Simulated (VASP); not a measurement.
Wanted: the native input for a VASP 6.6.1 run.

```
Task                   : single point
Functional             : PBEsol
Potentials or basis    : VASP PAW PBE potentials, release 64 (Al, Cu)
Cutoff                 : 600 eV
k mesh                 : 8 × 8 × 8
Occupations            : methfessel-paxton, width 0.1 eV
Spin                   : no spin polarisation
Dipole correction      : no
Further INCAR settings : ALGO = Normal; EDIFF = 1e-06; NBANDS = 26
```

The structure of Al2Cu lies in POSCAR:

```
Al2Cu
1.0
    4.8278486181      0.0000000000      0.0000000000
   -2.4139243090      4.2377626285      0.0000000000
    2.4139243090      0.0000000000      4.2377626285
Al Cu
4 2
Direct
    0.3406800424      0.5000000000      0.8186399152
    0.1593199576      0.8186399152      0.5000000000
    0.6593199576      0.5000000000      0.1813600848
    0.8406800424      0.1813600848      0.5000000000
    0.2500000000      0.0000000000      0.0000000000
    0.7500000000      0.0000000000      0.0000000000
```

The input as run:

INCAR

```
  PREC = Accurate
  ENCUT = 600
  EDIFF = 1E-6
  ISMEAR = 1
  SIGMA = 0.1
  LREAL = F
  LASPH = T
  NELM = 120
  ALGO = Normal
  ISIF = 2
  LWAVE = F
  LCHARG = F
  GGA = PS
  NBANDS = 26
  GGA_COMPAT = F
```

KPOINTS

```
regular mesh
0
Gamma
  8 8 8
```

Potentials or basis: VASP PAW PBE potentials, release 64 (Al, Cu).

Launch:

```bash
$ cat potpaw_PBE.64/Al/POTCAR potpaw_PBE.64/Cu/POTCAR > POTCAR
$ mpirun -np 1 vasp_std > vasp.out
```

It gave:

```yaml
Pressure: 0.2 GPa
Largest_force: 0.021 eV/Å
Band_gap_on_the_k_mesh: zero (bands 17 and 18 overlap by 4.31 eV)
```

Caveat: the PAW data sets were made with another functional, which shifts forces and pressure a little.

It took 2.8 min on 1 thread of Intel(R) Xeon(R) Processor (Emerald Rapids), with other jobs on the host, peak memory 0.32 GiB.
